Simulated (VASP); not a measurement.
An input for VASP 6.6.1 (YN):

Contents of INCAR:

```
PREC = Accurate
ENCUT = 660
ISMEAR = -1
SIGMA = 0.03
LREAL = F
LASPH = T
NELM = 120
NBANDS = 42
GGA = PE
ALGO = Normal
EDIFF = 1E-5
LWAVE = T
LCHARG = F
GGA_COMPAT = F
```

Contents of KPOINTS:

```
regular mesh
0
Gamma
  4 6 6
```

Contents of POSCAR:

```
YN
1.0
    9.7679108780      0.0000000000      0.0000000000
    0.0000000000      3.4543793792      0.0000000000
    0.0000000000      0.0000000000      3.4543234150
Y N
4 4
Direct
    0.8749996556      0.2500000000      0.2499986527
    0.1250003444      0.7500000000      0.7500013473
    0.6250003444      0.7500000000      0.7499986527
    0.3749996556      0.2500000000      0.2500013473
    0.6250009103      0.2500000000      0.2499961073
    0.3749990897      0.7500000000      0.7500038927
    0.8749990897      0.7500000000     -0.2500038927
    0.1250009103      0.2500000000      1.2500038927
```

Potentials or basis: VASP PAW PBE potentials, release 64 (Y_sv, N).

Launch:

```console
$ cat potpaw_PBE.64/Y_sv/POTCAR potpaw_PBE.64/N/POTCAR > POTCAR
$ mpirun -np 1 vasp_std > vasp.out
```

Task: Does this run start?

Result: The run stopped without a result. It printed:

OUTCAR:

```text
PREC = Accurate
   ENCUT = 660
   ISMEAR = -1
   LREAL = F
   LASPH = T
   NELM = 120
   GGA = PE
   EDIFF = 1E-5

 ion  position               nearest neighbor table
[... 45 lines left out ...]
|     E        R     R  R     R  O     O  R     R     ###     ###     ###     |
|     E        R     R  R     R  O     O  R     R     ###     ###     ###     |
|     EEEEE    RRRRRR   RRRRRR   O     O  RRRRRR       #       #       #      |
|     E        R   R    R   R    O     O  R   R                               |
|     E        R    R   R    R   O     O  R    R      ###     ###     ###     |
|     EEEEEEE  R     R  R     R  OOOOOOO  R     R     ###     ###     ###     |
|                                                                             |
|     PRICELV: current lattice and primitive lattice are incommensurate       |
|     within SYMPREC.                                                         |
|                                                                             |
|       ---->  I REFUSE TO CONTINUE WITH THIS SICK JOB ... BYE!!! <----       |
|                                                                             |
 -----------------------------------------------------------------------------
```

On the terminal:

```text
POSCAR found type information on POSCAR Y N
 POSCAR found :  2 types and       8 ions
[... 18 lines left out ...]

1
```

Time and hardware: the VASP run behind this (8 atoms in its input) lasted 2.2 s of wall time on one MPI rank of virtual AMD Turin. The host was shared, so the time is rough.
